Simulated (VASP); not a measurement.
The system is ZnSeS.

```
Zn Se S
1.0
     4.04773    0.00000    0.00000
     1.92848    4.76445    0.00000
     0.59933    1.71057    7.62026
Zn Se S
2 2 2
Direct
  0.51786 0.96092 0.95173
  0.60541 0.43938 0.44392
  0.49246 0.48837 0.13670
  0.43101 0.02846 0.63842
  0.91711 0.08297 0.07767
  0.03615 0.49991 0.58491
```

| Property | Result |
| --- | --- |
| Program | VASP 6.6.1 |
| Task | relaxation of cell and atoms |
| Functional | PBE |
| Potentials or basis | VASP PAW PBE potentials, release 64 (Zn, Se, S) |
| Cutoff | 600 eV |
| k mesh | 4 × 4 × 2 |
| Occupations | gaussian, width 0.1 eV |
| Spin | no spin polarisation |

At the start: pressure 1.1 GPa; volume 24.49 Å³/atom.

How do energy, volume and symmetry change on relaxing?

Over 20 steps the energy falls by 14.6 meV/atom and the volume is 25.58 Å³/atom (+4.5 %); space group P1 (No. 1, to 0.1 Å) before and after.

Step by step:
| step | energy change (eV) | largest force (eV/Å) | pressure (GPa) | volume (Å³) |
| --- | --- | --- | --- | --- |
| 1 | 0.0000 | 0.0749 | 1.05 | 146.96 |
| 2 | -0.0264 | 0.2464 | -0.21 | 150.40 |
| 3 | -0.0277 | 0.3202 | -0.67 | 151.67 |
| 4 | -0.0477 | 0.2169 | -0.55 | 152.20 |
| 5 | -0.0590 | 0.2324 | -0.35 | 152.88 |
| 6 | -0.0675 | 0.1383 | 0.03 | 151.87 |
| 7 | -0.0679 | 0.1400 | 0.08 | 151.65 |
| 8 | -0.0720 | 0.1040 | 0.09 | 151.56 |
| 9 | -0.0760 | 0.1038 | 0.14 | 151.40 |
| 10 | -0.0762 | 0.1260 | 0.15 | 151.35 |
| 11 | -0.0798 | 0.1283 | -0.05 | 152.05 |
| 12 | -0.0813 | 0.1578 | -0.21 | 152.70 |
| 13 | -0.0840 | 0.0850 | -0.05 | 152.63 |
| 14 | -0.0849 | 0.0849 | 0.09 | 152.56 |
| 15 | -0.0850 | 0.0932 | 0.15 | 152.55 |
| 16 | -0.0863 | 0.0660 | 0.07 | 152.90 |
| 17 | -0.0867 | 0.0631 | 0.04 | 153.15 |
| 18 | -0.0864 | 0.1086 | -0.06 | 153.64 |
| 19 | -0.0868 | 0.0630 | 0.04 | 153.29 |
| 20 | -0.0874 | 0.0309 | -0.08 | 153.50 |

Final structure:
```yaml
crystal:
  lattice:
    - [4.00990, 0.10994, 0.06857]
    - [2.04253, 5.05604, 0.22835]
    - [0.76997, 2.11828, 7.75030]
  atoms:
    - { symbol: Zn, position: [0.51495, 0.97038, 0.95693] }
    - { symbol: Zn, position: [0.61630, 0.42662, 0.43812] }
    - { symbol: Se, position: [0.50207, 0.48523, 0.13567] }
    - { symbol: Se, position: [0.43909, 0.03616, 0.64725] }
    - { symbol: S, position: [0.90278, 0.08665, 0.08014] }
    - { symbol: S, position: [0.02481, 0.49496, 0.57522] }
```

Timing: a run of the PBE cell relaxation behind this (6 atoms in its input) took 9.4 min of wall time on one MPI rank of AMD EPYC 9R45 (Zen 5). Launch command: `mpirun -np 1 vasp_std > vasp.out`. The host was shared with other jobs, which can slow a run.
